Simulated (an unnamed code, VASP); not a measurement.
## Sn3Se in VASP and in the unnamed code

File INCAR:

```
ALGO = Normal
EDIFF = 1E-7
ENCUT = 520
GGA = PE
ISIF = 2
ISMEAR = 0
LASPH = T
LCHARG = T
LELF = T
LREAL = F
LVHAR = T
LWAVE = F
NBANDS = 32
NELM = 80
PREC = Accurate
SIGMA = 0.15
```

Contents of KPOINTS:

```
k-points
0
Gamma
  12 12 12
```

File POSCAR:

```
Sn3Se
1.0
    4.7554862983     -0.1136123006     -0.1136123006
   -0.1136123006      4.7554862983     -0.1136123006
   -0.1136123006     -0.1136123006      4.7554862983
Sn Se
3 1
Direct
    0.0000000000      0.5000000000      0.5000000000
    0.5000000000      0.0000000000      0.5000000000
    0.5000000000      0.5000000000      0.0000000000
    0.0000000000      0.0000000000      0.0000000000
```

Input for the unnamed code:

```yaml
crystal:
  lattice:
    - [4.7554862983, -0.1136123006, -0.1136123006]
    - [-0.1136123006, 4.7554862983, -0.1136123006]
    - [-0.1136123006, -0.1136123006, 4.7554862983]
  atoms:
    - { symbol: Sn, position: [0.0, 0.5, 0.5] }
    - { symbol: Sn, position: [0.5, 0.0, 0.5] }
    - { symbol: Sn, position: [0.5, 0.5, 0.0] }
    - { symbol: Se, position: [0.0, 0.0, 0.0] }
basis:
  ecutwfc: 420
kpoints:
  mp_grid: { grid: [12, 12, 12] }
hamiltonian:
  xc: pbe
scf:
  occupations: { method: gaussian, width: 0.15 }
output:
  forces: true
  stress: true
  eigenvalues: true
```

Alike in both runs: task single point; functional PBE; k mesh 12 × 12 × 12; occupations gaussian, width 0.15 eV; no spin polarisation.

```csv
,VASP,unnamed code
version,VASP 6.6.1,unnamed code
potentials or method,"VASP PAW PBE potentials, release 64 (Sn_d, Se)","scalar-relativistic, plane waves, PAW"
plane-wave cutoff (eV),520,420
valence electrons in the cell,48,58
```

The unnamed code gave:

| Property | Result |
| --- | --- |
| gap on the k mesh at the Fermi level (eV) | none |
| pressure (GPa) | 0.1 |
| traceless stress, the component that is largest in VASP (GPa) | 0.32 |

**Question.** Which values does VASP return?

**Answer.** gap on the k mesh at the Fermi level (eV): none; pressure (GPa): 0.0; traceless stress, the component that is largest in VASP (GPa): 0.32.

A gap of «none» marks a metal or a gap that the smearing closes. VASP's potentials hold 48 valence electrons a cell and the unnamed code's 58, so a difference there can come from the potentials and not from the codes.

Run times:

|  | VASP | unnamed code |
| --- | --- | --- |
| wall time | not given | 33 s |
| run on | 1 core | 1 thread |
| processor | AMD EPYC 9R45 (Zen 5) | Intel Xeon Platinum 8259CL (Skylake/Cascade Lake) |
| launch command | `mpirun -np 1 vasp_std > vasp.out` | `dft run input.yaml --threads 1 --pin off --max-ram 2560MiB --backend cpu --events-out ev --progress --plain --runs-dir out` |

Each run was timed once on a shared host, so it is rough. A run may also have computed things that aren't shown. The unnamed code was a development build. These times show the scale of the cost.
